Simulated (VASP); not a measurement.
# Si2Mo (P-1) in VASP: single point with PBEsol

Aim: the single point of Si2Mo with PBEsol.

All numbers are computed with VASP 6.6.1; they aren't measurements. Logs are shortened: lines on timing, memory, paths and dates and some standing lists are left out, and cuts for length are marked.

## 1. The cell of the first run

The typed cell holds 3 atoms: a = 4.560 Å, b = 4.487 Å, c = 4.594 Å, α = 139.81°, β = 141.51°, γ = 55.88°.

## 2. Single point, PBEsol

Contents of INCAR:

```
PREC = Accurate
ENCUT = 520
EDIFF = 1E-6
ISMEAR = 0
SIGMA = 0.15
LREAL = False
LASPH = True
NELM = 60
ALGO = Fast
ISIF = 2
LWAVE = False
LCHARG = False
GGA = PS
NBANDS = 18
```

Contents of KPOINTS:

```
regular mesh
0
Gamma
  14 14 14
```

Contents of POSCAR:

```
Si2Mo
1.0
   -1.5667287244      1.4832680247      4.0175780842
    1.4824015302     -1.4621597934      3.9745746457
    1.6382838136      1.5337148826     -4.0089687717
Si Mo
2 1
Direct
    0.3350436046      0.3332336761     -0.0003796271
    0.6649702887      0.6667632848      0.0003828813
   -0.0000138933      0.0000030390     -0.0000032541
```

Potentials or basis: VASP PAW PBE potentials, release 64 (Si, Mo_sv).

Started as:

```sh
$ cat potpaw_PBE.64/Si/POTCAR potpaw_PBE.64/Mo_sv/POTCAR > POTCAR
$ mpirun -np 1 vasp_std > vasp.out
```

OUTCAR:

```text
PREC = Accurate
   ENCUT = 520
   EDIFF = 1E-6
   ISMEAR = 0
   LREAL = False
   LASPH = True
   NELM = 60
   ISIF = 2
   GGA = PS

 ion  position               nearest neighbor table
   1  0.335  0.333  1.000-   3 2.48   2 2.48   3 2.52   2 2.54   3 2.57   2 2.58   3 2.60   2 2.61
                             2 2.65   3 2.67
   2  0.665  0.667  0.000-   3 2.48   1 2.48   3 2.52   1 2.54   3 2.57   1 2.58   3 2.60   1 2.61
                             1 2.65   3 2.67
   3  1.000  0.000  1.000-   2 2.48   1 2.48   1 2.52   2 2.52   1 2.57   2 2.57   1 2.60   2 2.60
                             2 2.67   1 2.67

  LATTYP: Found a triclinic cell.
 ALAT       =     3.0178436199
 B/A-ratio  =     1.4048590727
 C/A-ratio  =     1.5075355779
 COS(alpha) =     0.0006581047
 COS(beta)  =     0.3522553952
 COS(gamma) =     0.6775127470

  Lattice vectors:

 A1 = (   0.0715550892,   3.0169829073,   0.0086093125)
 A2 = (  -3.0491302546,   2.9454278181,   0.0430034385)
 A3 = (   1.5539566194,   1.5548231139,   3.9831839582)

Analysis of symmetry for initial positions (statically):
=====================================================================
 Subroutine PRICEL returns:
 Original cell was already a primitive cell.

 Routine SETGRP: Setting up the symmetry group for a
 triclinic supercell.

 Subroutine GETGRP returns: Found  1 space group operations
 (whereof  1 operations were pure point group operations)
 out of a pool of  2 trial point group operations.

The static configuration has the point symmetry C_1 .

Analysis of symmetry for dynamics (positions and initial velocities):
=====================================================================
 Subroutine PRICEL returns:
 Original cell was already a primitive cell.

 Routine SETGRP: Setting up the symmetry group for a
 triclinic supercell.

 Subroutine GETGRP returns: Found  1 space group operations
 (whereof  1 operations were pure point group operations)
 out of a pool of  2 trial point group operations.

The dynamic configuration has the point symmetry C_1 .

 Subroutine INISYM returns: Found  1 space group operations
 (whereof  1 operations are pure point group operations),
 and found     1 'primitive' translations

----------------------------------------------------------------------------------------

                                     Primitive cell

  volume of cell :      37.5981

  direct lattice vectors                    reciprocal lattice vectors
    -1.566728724  1.483268025  4.017578084    -0.006226679  0.331250278  0.124182163
     1.482401530 -1.462159793  3.974574646     0.322042680 -0.008004835  0.128541828
     1.638283814  1.533714883 -4.008968772     0.313039730  0.324025484  0.002447170

  length of vectors
     4.560225498  4.486944302  4.594353688     0.353817365  0.346840837  0.450546751

  position of ions in fractional coordinates (direct lattice)
     0.335043605  0.333233676  0.999620373
     0.664970289  0.666763285  0.000382881
     0.999986107  0.000003039  0.999996746

  ion indices of the primitive-cell ions
   primitive index   ion index
                 1           1
                 2           2
                 3           3

----------------------------------------------------------------------------------------

 KPOINTS: regular mesh

Automatic generation of k-mesh.
 Grid dimensions read from file:
 generate k-points for:   14   14   14

 Generating k-lattice:

  Cartesian coordinates                     Fractional coordinates (reciprocal lattice)
    -0.000444763  0.023660734  0.008870155     0.071428571  0.000000000  0.000000000
     0.023003049 -0.000571774  0.009181559     0.000000000  0.071428571 -0.000000000
     0.022359981  0.023144677  0.000174798    -0.000000000  0.000000000  0.071428571

  Length of vectors
     0.025272669  0.024774346  0.032181911

  Shift w.r.t. Gamma in fractional coordinates (k-lattice)
     0.000000000  0.000000000  0.000000000

 Subroutine IBZKPT returns following result:
 ===========================================

 Found   1376 irreducible k-points:

 Following reciprocal coordinates:
            Coordinates               Weight
  0.000000  0.000000  0.000000      1.000000
  0.071429  0.000000 -0.000000      2.000000
  0.142857  0.000000  0.000000      2.000000
  0.214286 -0.000000 -0.000000      2.000000
  0.285714  0.000000 -0.000000      2.000000
  0.357143  0.000000 -0.000000      2.000000
[... 16 lines left out ...]
  0.000000  0.142857 -0.000000      2.000000
  0.071429  0.142857 -0.000000      2.000000
 [... further k-points ...]
   k-points           NKPTS =   1376   k-points in BZ     NKDIM =   1376   number of bands    NBANDS=     18
   number of dos      NEDOS =    301   number of ions     NIONS =      3
   total plane-waves  NPLWV =  46656
   dimension x,y,z NGX =    36 NGY =   36 NGZ =   36
   dimension x,y,z NGXF=    72 NGYF=   72 NGZF=   72
   ions per type =               2   1
   NGX,Y,Z   is equivalent  to a cutoff of  13.12, 13.34, 13.03 a.u.
   NGXF,Y,Z  is equivalent  to a cutoff of  26.25, 26.68, 26.05 a.u.
 SYSTEM =  unknown system
   PREC   = accura    normal or accurate (medium, high low for compatibility)
   ISTART =      0    job   : 0-new  1-cont  2-samecut
   ICHARG =      2    charge: 1-file 2-atom 10-const
   ISPIN  =      1    spin polarized calculation?
   LNONCOLLINEAR =      F non collinear calculations
   LSORBIT =      F    spin-orbit coupling
   LASPH  =      T    aspherical Exc in radial PAW
   ENCUT  =  520.0 eV  38.22 Ry    6.18 a.u.   8.48  8.34  8.54*2*pi/ulx,y,z
   NELM   =     60;   NELMIN=  2; NELMDL= -5     # of ELM steps
   EDIFF  = 0.1E-05   stopping-criterion for ELM
   LREAL  =      F    real-space projection
[... 7 lines left out ...]
   TEBEG  =    0.0;   TEEND  =   0.0 temperature during run
   PSTRESS=    0.0 pullay stress
   NELECT =      22.0000    total number of electrons
   NUPDOWN=      -1.0000    fix difference up-down
   EMIN   =  10.00;   EMAX   =-10.00  energy-range for DOS
   EFERMI =   0.00;   METHOD = LEGACY
   ISMEAR =     0;   SIGMA  =   0.15  broadening in eV -4-tet -1-fermi 0-gaus
   EFERMI_NEDOS =   21; number of points for ismear=-14 and -15
   IALGO  =     68    algorithm
   IMIX   =      4    mixing-type and parameters
     AMIX     =   0.40;   BMIX     =  1.00
     AMIX_MAG =   1.60;   BMIX_MAG =  1.00
  volume/ion in A,a.u.               =      12.53        84.57
  Fermi-wavevector in a.u.,A,eV,Ry     =   1.369285  2.587573 25.510113  1.874940
  Thomas-Fermi vector in A             =   2.495174
   LORBIT       =      0    0 simple, 1 ext, 2 COOP (PROOUT), +10 PAW based schemes
   GGA     = PS    functional components
   LHFCALC =     F    Hartree Fock is set to
   AEXX    =    0.0000 exact exchange contribution
   IVDW    =     0    specifies the selected vdW correction
   LEPSILON=     F    determine dielectric tensor
   LRPA    =     F    only Hartree local field effects (RPA)
 non-spin polarized calculation
 RMM-DIIS sequential band-by-band and
 Gauss-broadening in eV      SIGMA  =   0.15
  energy-cutoff  :      520.00
  volume of cell :       37.60
 maximum number of plane-waves:      1030
 NGX is ok and might be reduce to    36

 number of electron      22.0000000 magnetization

 Free energy of the ion-electron system (eV)
  ---------------------------------------------------
  ext. energy  EPLUGINS =         0.00000000
  ---------------------------------------------------
  free energy    TOTEN  =       -24.77589247 eV

  energy without entropy =      -24.77211236  energy(sigma->0) =      -24.77400242

 E-fermi :  13.3593     XC(G=0): -12.8378

 val. band max:       13.3573326261   @ k =  -0.2857   0.3571   0.4286
 cond. band min:      13.3595298754   @ k =   0.4286   0.3571   0.5000
 fundamental gap:      0.0021972492
 Fermi energy:        13.3593058027

 k-point     1 :       0.0000    0.0000    0.0000
  band No.  band energies     occupation
      1     -47.2656      2.00000
      2     -21.5472      2.00000
      3     -21.3908      2.00000
      4     -21.2631      2.00000
      5      -0.7843      2.00000
      6       6.3222      2.00000
[... 10 lines left out ...]
     17      18.3105      0.00000
     18      18.7210      0.00000

 k-point     2 :       0.0714    0.0000   -0.0000
  band No.  band energies     occupation
      1     -47.2637      2.00000
      2     -21.5449      2.00000
      3     -21.3890      2.00000
      4     -21.2861      2.00000
      5      -0.6812      2.00000
      6       6.3505      2.00000
[... 10 lines left out ...]
     17      18.4947      0.00000
     18      19.5346      0.00000

 k-point     3 :       0.1429    0.0000    0.0000
  band No.  band energies     occupation
      1     -47.2582      2.00000
      2     -21.5384      2.00000
      3     -21.3874      2.00000
      4     -21.3467      2.00000
      5      -0.3763      2.00000
      6       6.4099      2.00000
[... 10 lines left out ...]
     17      19.2155      0.00000
     18      21.0027      0.00000

 k-point     4 :       0.2143   -0.0000   -0.0000
  band No.  band energies     occupation
      1     -47.2503      2.00000
      2     -21.5291      2.00000
      3     -21.4501      2.00000
      4     -21.3682      2.00000
      5       0.1173      2.00000
      6       6.4002      2.00000
[... 375 lines left out ...]
      4     -21.2849      2.00000
      5      -0.5993      2.00000
      6       6.5062      2.00000
[... 10 lines left out ...]
     17      18.8327      0.00000
     18      19.7109      0.00000

 k-point    23 :       0.0000    0.1429   -0.0000
  band No.  band energies     occupation
      1     -47.2605      2.00000
      2     -21.5414      2.00000
      3     -21.4569      2.00000
      4     -21.2582      2.00000
      5      -0.3897      2.00000
      6       6.3320      2.00000
[... 10 lines left out ...]
     17      19.7072      0.00000
     18      20.3149      0.00000

 k-point    24 :       0.0714    0.1429   -0.0000
  band No.  band energies     occupation
      1     -47.2586      2.00000
      2     -21.5403      2.00000
      3     -21.4534      2.00000
      4     -21.2811      2.00000
      5      -0.2577      2.00000
      6       6.1097      2.00000
[... 10 lines left out ...]
     17      19.9690      0.00000
     18      20.3657      0.00000

 [... further k-points ...]

------------------------ aborting loop because EDIFF is reached ----------------------------------------

  FORCE on cell =-STRESS in cart. coord.  units (eV):
  Direction    XX          YY          ZZ          XY          YZ          ZX
  --------------------------------------------------------------------------------------
  -------------------------------------------------------------------------------------
  Total        4.0570755      6.5363943     -0.2210766     -2.6572046     -0.4195360      1.2719275
  in kB      172.8851614    278.5369817     -9.4207922   -113.2321175    -17.8777919     54.2009615
  external PRESSURE =     147.3337836 kB  Pullay stress =       0.0000000 kB

 VOLUME and BASIS-vectors are now :
 -----------------------------------------------------------------------------
  energy-cutoff  :      520.00
  volume of cell :       37.60
      direct lattice vectors                 reciprocal lattice vectors
    -1.566728724  1.483268025  4.017578084    -0.006226679  0.331250278  0.124182163
     1.482401530 -1.462159793  3.974574646     0.322042680 -0.008004835  0.128541828
     1.638283814  1.533714883 -4.008968772     0.313039730  0.324025484  0.002447170

 POSITION                                       TOTAL-FORCE (eV/Angst)
 -----------------------------------------------------------------------------------
      1.60673      1.54285     -1.33692         0.000604     -0.001312     -0.010250
     -0.05279      0.01200      5.32014        -0.000088      0.000639      0.009676
      0.07158      3.01695      0.00858        -0.000517      0.000672      0.000574
 -----------------------------------------------------------------------------------
    total drift:                               -0.000001     -0.000000      0.000001

  FREE ENERGIE OF THE ION-ELECTRON SYSTEM (eV)
  ---------------------------------------------------
  free  energy   TOTEN  =       -24.7758924688 eV

  energy  without entropy=      -24.7721123637  energy(sigma->0) =      -24.77400242
```

Wall time 28 min (1 thread of Oxide Virtual Turin-like, shared host); peak memory 0.89 GiB.

What came out:

- Free energy: -24.7759 eV
- Pressure: 14.7 GPa
- Largest force: 0.010 eV/Å
- Band gap on the k mesh: zero (bands 11 and 12 overlap by 1.16 eV)

Forces in eV/Å, atoms in the order of the input:
```
Si   0.001 -0.001 -0.010
Si   0.000  0.001  0.010
Mo  -0.001  0.001  0.001
```

Caveat: the stress differs along the axes, from -1 to 28 GPa; the PAW data sets were made with another functional, which shifts forces and pressure a little.
